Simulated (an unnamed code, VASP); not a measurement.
**One calculation of CdSe, two programs**

```
CELL_PARAMETERS angstrom
0.00000 2.89299 2.89299
2.89299 0.00000 2.89299
2.89299 2.89299 0.00000
ATOMIC_POSITIONS crystal
Cd 0.00000 0.00000 0.00000
Se 0.50000 0.50000 0.50000
```

Alike in both runs: task single point; functional HSE06; k mesh 6 × 6 × 6; occupations fermi-dirac, width 0.05 eV; no spin polarisation.

```csv
,VASP,unnamed code
version,VASP 6.6.1,unnamed code
potentials or method,"VASP PAW PBE potentials, release 64 (Cd, Se)",unnamed-code PAW
plane-wave cutoff (eV),520,420
valence electrons in the cell,18,36
```

|  | VASP | unnamed code | unnamed code less VASP |
| --- | --- | --- | --- |
| gap on the k mesh at the Fermi level (eV) | 0.37 | 0.37 | +0.001 |
| least direct gap on the mesh (eV) | 1.45 | 1.47 | +0.023 |
| pressure (GPa) | -2.9 | -3.1 | -0.19 |

VASP's potentials hold 18 valence electrons a cell and the unnamed code's 36, so a difference there can come from the potentials and not from the codes.

Run times:

- unnamed code: 22 s of wall time on 1 NVIDIA H100 GPU, with 2 threads of an AMD EPYC 7R13 (Zen 3).

Each run was timed once on a host shared with other jobs, which can slow it. A run may also have computed things that aren't shown. The unnamed code was a development build.
